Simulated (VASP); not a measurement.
Set up this calculation in VASP 6.6.1, as the native input.

```
Task                   : relaxation of shape and atoms at fixed volume
Functional             : PBE
Potentials or basis    : VASP PAW PBE potentials, release 64 (Ra_sv, Pt, Sb)
Cutoff                 : 500 eV
k mesh                 : 4 × 4 × 4
Occupations            : gaussian, width 0.05 eV
Spin                   : no spin polarisation
Dipole correction      : no
Further INCAR settings : ALGO = Normal; EDIFF = 1e-07; IBRION = 2; EDIFFG = -0.04; NSW = 60; ISIF = 4
```

The structure of RaSbPt lies in POSCAR:

```
RaSbPt
1.0
    4.8719388193      0.0000000000      0.0000000000
   -2.4359694097      4.2192227832      0.0000000000
    0.0000000000      0.0000000000      5.3181875763
Ra Pt Sb
1 1 1
Direct
    0.0000000000      0.0000000000      0.0000000000
    0.3333333333      0.6666666667      0.5000000000
    0.6666666667      0.3333333333      0.5000000000
```

The input as run:

INCAR

```
SYSTEM = RaSbPt
  PREC = Accurate
  ENCUT = 500
  EDIFF = 1E-7
  ISMEAR = 0
  SIGMA = 0.05
  LREAL = .False.
  LASPH = .True.
  NELM = 120
  ALGO = Normal
  ISIF = 4
  LWAVE = .False.
  LCHARG = .False.
  GGA = PE
  IBRION = 2
  NSW = 60
  EDIFFG = -0.04
  GGA_COMPAT = .False.
  NELMIN = 4
```

KPOINTS

```
Automatic mesh
0
Gamma
  4 4 4
  0 0 0
```

Potentials or basis: VASP PAW PBE potentials, release 64 (Ra_sv, Pt, Sb).

Run with:

```bash
$ cat potpaw_PBE.64/Ra_sv/POTCAR potpaw_PBE.64/Pt/POTCAR potpaw_PBE.64/Sb/POTCAR > POTCAR
$ mpirun -np 1 vasp_std > vasp.out
```

It gave:

| Item | Value |
| --- | --- |
| Energy gained by relaxing | 26.5 meV/atom |
| Ionic steps | 3 |
| Pressure after relaxing | -5.2 GPa |
| Band gap on the k mesh | zero (an odd number of electrons rules out a gap without spin polarisation) |

Caveat: the k points lie up to 0.38 Å⁻¹ apart in the final cell, too coarse for converged energies and pressures of a metal; spin-orbit coupling is left out, which moves the levels of the heavy elements.

It took 2 min on 1 thread of Intel Xeon 8259CL, on a shared host, peak memory 0.24 GiB.
